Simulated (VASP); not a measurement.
Set up this calculation in VASP 6.6.1, as the native input.

```yaml
Task: single point
Functional: PBE
Potentials_or_basis: VASP PAW PBE potentials, release 64 (Br)
Cutoff: 520 eV
k_mesh: 17 × 17 × 5
Occupations: fermi-dirac, width 0.05 eV
Spin: no spin polarisation
Dipole_correction: no
Further_INCAR_settings: ALGO = Normal; EDIFF = 1e-06; NBANDS = 14
```

The structure of Br lies in POSCAR:

```
Br
1.0
    3.0096025788      0.0000000000      0.0000000000
   -1.5048012894      2.6063922886      0.0000000000
    0.0000000000      0.0000000000      9.2084227032
Br
2
Direct
    0.3333333333      0.6666666667      0.2500000000
    0.6666666667      0.3333333333      0.7500000000
```

These files were run (other wordings do the same):

INCAR

```
SYSTEM = Br
ALGO = Normal
EDIFF = 1E-6
ENCUT = 520
GGA = PE
ISIF = 2
ISMEAR = -1
LASPH = .True.
LCHARG = .False.
LREAL = .False.
LWAVE = .False.
NBANDS = 14
NELM = 60
PREC = Accurate
SIGMA = 0.05
```

KPOINTS

```
k-points
0
Gamma
  17 17 5
  0 0 0
```

Potentials or basis: VASP PAW PBE potentials, release 64 (Br).

Run with:

```console
$ cat potpaw_PBE.64/Br/POTCAR > POTCAR
$ mpirun -np 1 vasp_std > vasp.out
```

Results of the run:

- Pressure: 0.3 GPa
- Band gap on the k mesh: zero (bands 7 and 8 overlap by 2.91 eV)

Caveat: this functional lacks dispersion, which binds layers or chains, so the pressure and a relaxed spacing across them are unreliable.

It took 72 s on 1 thread of Intel(R) Xeon(R) Processor (Emerald Rapids) (shared host), peak memory 0.23 GiB.
